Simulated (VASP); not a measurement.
# AlCo (Cmmm) in VASP: a series of runs, part 2 of 2

VASP 6.6.1.

### Step 3. Single point, PBEsol (atoms displaced along a vibrational mode)

File INCAR:

```
ALGO = Fast ; EDIFF = 1E-6
ENCUT = 520 ; GGA = PS
ISIF = 2 ; ISMEAR = 0
LASPH = T ; LCHARG = T
LELF = T ; LREAL = F
LVHAR = T ; LWAVE = F
NBANDS = 20 ; NELM = 80
PREC = Accurate ; SIGMA = 0.15
```

File KPOINTS:

```
k-points
0
Gamma
  22 16 16
```

File POSCAR:

```
AlCo
1.0
   -2.8225855360      0.0000000000      0.0000000000
    0.0000000000      2.8225855360      2.8225855360
    0.0000000000      2.8225855360     -2.8225855360
Al Co
2 2
Direct
    0.0000000000     -0.0331487173      0.0331487173
    0.0000000000      0.5331487173      0.4668512827
    0.5000000000      0.4601429262     -0.0398570738
    0.5000000000      0.0398570738      0.5398570738
```

Potentials or basis: VASP PAW PBE potentials, release 64 (Al, Co).

Command:

```console
$ cat potpaw_PBE.64/Al/POTCAR potpaw_PBE.64/Co/POTCAR > POTCAR
$ mpirun -np 1 vasp_std > vasp.out
```

OUTCAR:

```text
EDIFF = 1E-6
   ENCUT = 520
   GGA = PS
   ISIF = 2
   ISMEAR = 0
   LASPH = T
   LREAL = F
   NELM = 80
   PREC = Accurate

 ion  position               nearest neighbor table
   1  0.000  0.967  0.033-   3 2.44   4 2.44   3 2.44   4 2.44   2 2.45   4 2.48   4 2.48   3 2.48
                             3 2.48   2 2.85   2 2.85   2 3.20
   2  0.000  0.533  0.467-   3 2.44   4 2.44   3 2.44   4 2.44   1 2.45   4 2.48   4 2.48   3 2.48
                             3 2.48   1 2.85   1 2.85   1 3.20
   3  0.500  0.460  0.960-   4 2.37   2 2.44   1 2.44   1 2.44   2 2.44   1 2.48   2 2.48   2 2.48
                             1 2.48   4 2.86   4 2.86
   4  0.500  0.040  0.540-   3 2.37   2 2.44   1 2.44   1 2.44   2 2.44   1 2.48   2 2.48   1 2.48
                             2 2.48   3 2.86   3 2.86

  LATTYP: Found a simple tetragonal cell.
 ALAT       =     3.9917387460
 C/A-ratio  =     0.7071067812

  Lattice vectors:

 A1 = (   0.0000000000,   2.8225855360,   2.8225855360)
 A2 = (   0.0000000000,   2.8225855360,  -2.8225855360)
 A3 = (  -2.8225855360,   0.0000000000,   0.0000000000)

Analysis of symmetry for initial positions (statically):
[... 180 lines left out ...]

 E-fermi :  10.8078     XC(G=0): -12.5206

 val. band max:       10.8071354144   @ k =   0.2727   0.4375   0.4375
 cond. band min:      10.8084832500   @ k =   0.0909   0.5000   0.4375
 fundamental gap:      0.0013478356
 Fermi energy:        10.8078452375

 k-point     1 :       0.0000    0.0000    0.0000
  band No.  band energies     occupation
      1      -0.4487      2.00000
      2       5.5474      2.00000
      3       7.4600      2.00000
      4       7.7785      2.00000
      5       7.8641      2.00000
      6       7.9481      2.00000
[... 541 lines left out ...]
     19      16.5106      0.00000
     20      18.9352      0.00000

 [... further k-points ...]

------------------------ aborting loop because EDIFF is reached ----------------------------------------

  FORCE on cell =-STRESS in cart. coord.  units (eV):
  Direction    XX          YY          ZZ          XY          YZ          ZX
  --------------------------------------------------------------------------------------
  -------------------------------------------------------------------------------------
  Total       -0.8888464      1.4135764      3.4608305      0.0000000      0.0000000      0.0000000
  in kB      -31.6640135     50.3568470    123.2876511      0.0000000      0.0000000      0.0000000
  external PRESSURE =      47.3268282 kB  Pullay stress =       0.0000000 kB

 VOLUME and BASIS-vectors are now :
 -----------------------------------------------------------------------------
  energy-cutoff  :      520.00
  volume of cell :       44.98
      direct lattice vectors                 reciprocal lattice vectors
    -2.822585536  0.000000000  0.000000000    -0.354285100  0.000000000  0.000000000
     0.000000000  2.822585536  2.822585536     0.000000000  0.177142550  0.177142550
     0.000000000  2.822585536 -2.822585536     0.000000000  0.177142550 -0.177142550

 POSITION                                       TOTAL-FORCE (eV/Angst)
 -----------------------------------------------------------------------------------
      0.00000      2.82259      2.63546         0.000000     -0.000000      1.112331
      0.00000      2.82259      0.18713         0.000000     -0.000000     -1.112331
     -1.41129      4.00888     -1.41129         0.000000      1.850092      0.000000
     -1.41129      1.63629     -1.41129         0.000000     -1.850092      0.000000
 -----------------------------------------------------------------------------------
    total drift:                               -0.000000     -0.000000      0.000000

  FREE ENERGIE OF THE ION-ELECTRON SYSTEM (eV)
  ---------------------------------------------------
  free  energy   TOTEN  =       -25.5945083364 eV

  energy  without entropy=      -25.5670177706  energy(sigma->0) =      -25.58076305
```

OSZICAR:

```text
N       E                     dE             d eps       ncg     rms          rms(c)
DAV:   1     0.118963577024E+03    0.11896E+03   -0.10140E+04 35096   0.131E+03
DAV:   2    -0.233729905471E+02   -0.14234E+03   -0.13490E+03 35132   0.263E+02
DAV:   3    -0.290764050102E+02   -0.57034E+01   -0.55757E+01 41220   0.674E+01
DAV:   4    -0.291964383702E+02   -0.12003E+00   -0.11990E+00 41708   0.869E+00
DAV:   5    -0.292010568314E+02   -0.46185E-02   -0.46182E-02 43368   0.175E+00    0.189E+01
RMM:   6    -0.342900129098E+02   -0.50890E+01   -0.53392E+01 39068   0.845E+01    0.254E+01
RMM:   7    -0.256336072046E+02    0.86564E+01   -0.17417E+01 35069   0.496E+01    0.335E+00
RMM:   8    -0.256184136376E+02    0.15194E-01   -0.15933E-01 38988   0.279E+00    0.154E+00
RMM:   9    -0.256032520778E+02    0.15162E-01   -0.62855E-02 38564   0.135E+00    0.819E-01
RMM:  10    -0.255943689066E+02    0.88832E-02   -0.18184E-02 42164   0.157E+00    0.222E-01
RMM:  11    -0.255944826391E+02   -0.11373E-03   -0.27013E-03 45552   0.339E-01    0.127E-01
RMM:  12    -0.255944899301E+02   -0.72910E-05   -0.63394E-04 49141   0.191E-01    0.627E-02
RMM:  13    -0.255945070563E+02   -0.17126E-04   -0.17934E-04 51779   0.862E-02    0.142E-02
RMM:  14    -0.255945080551E+02   -0.99888E-06   -0.22234E-05 49551   0.288E-02    0.139E-02
RMM:  15    -0.255945083364E+02   -0.28125E-06   -0.38455E-06 33100   0.123E-02
   1 F= -.25594508E+02 E0= -.25580763E+02  d E =-.274906E-01
```

stdout:

```text
POSCAR found type information on POSCAR AlCo
 POSCAR found :  2 types and       4 ions
 scaLAPACK will be used
 -----------------------------------------------------------------------------
|                                                                             |
|                                                                             |
|     You enforced a specific xc type in the INCAR file but a different       |
|     I HOPE YOU KNOW WHAT YOU ARE DOING!                                     |
|                                                                             |
 -----------------------------------------------------------------------------

 LDA part: xc-table for (Slater+PW92), standard interpolation
 POSCAR, INCAR and KPOINTS ok, starting setup
 FFT: planning ... GRIDC
 FFT: planning ... GRID_SOFT
 FFT: planning ... GRID
 WAVECAR not read
 entering main loop
WARNING in EDDRMM: call to ZHEGV failed, returncode =   8  4     20
```

It took 19 min on 1 thread of Oxide Virtual Turin-like, shared host; peak memory 0.7 GiB.

What came out:

```
Free energy            : -25.5945 eV
Pressure               : 4.7 GPa
Largest force          : 1.850 eV/Å
Band gap on the k mesh : zero (bands 12 and 13 overlap by 0.95 eV)
```

Forces on the atoms (eV/Å):
```
Al   0.000  0.000  1.112
Al   0.000  0.000 -1.112
Co   0.000  1.850  0.000
Co   0.000 -1.850  0.000
```

Stress tensor (GPa, compression positive):
```
-3.17  0.00  0.00
 0.00  5.04  0.00
 0.00  0.00 12.33
```

Levels at points of the mesh, in eV from the Fermi level:
```
           k point  band 9  band 10  band 11  band 12  band 13  band 14  band 15  band 16
(0.00, 0.00, 0.00)   -1.32    -0.81    -0.62    -0.43    -0.20     1.90     3.40     6.10
(0.50, 0.00, 0.00)   -0.79    -0.24    -0.07     0.16     2.51     2.79     3.00     4.49
(0.00, 0.50, 0.00)   -1.28    -1.15    -1.01    -0.81     0.70     1.79     3.55     4.64
(0.50, 0.50, 0.00)   -1.44    -1.02    -0.80     0.14     0.31     0.52     4.88     5.27
(0.00, 0.50, 0.50)   -1.64    -1.32    -0.59    -0.55     0.01     0.09     8.47     8.71
(0.50, 0.50, 0.50)   -1.68    -1.39    -1.12    -0.63    -0.07    -0.07     2.30     2.35
```

Caveat: the cell differs from its parent crystal (atoms displaced along a vibrational mode); the stress differs along the axes, from -3 to 12 GPa; the PAW data sets were made with another functional, which shifts forces and pressure a little; the run has no spin polarisation.
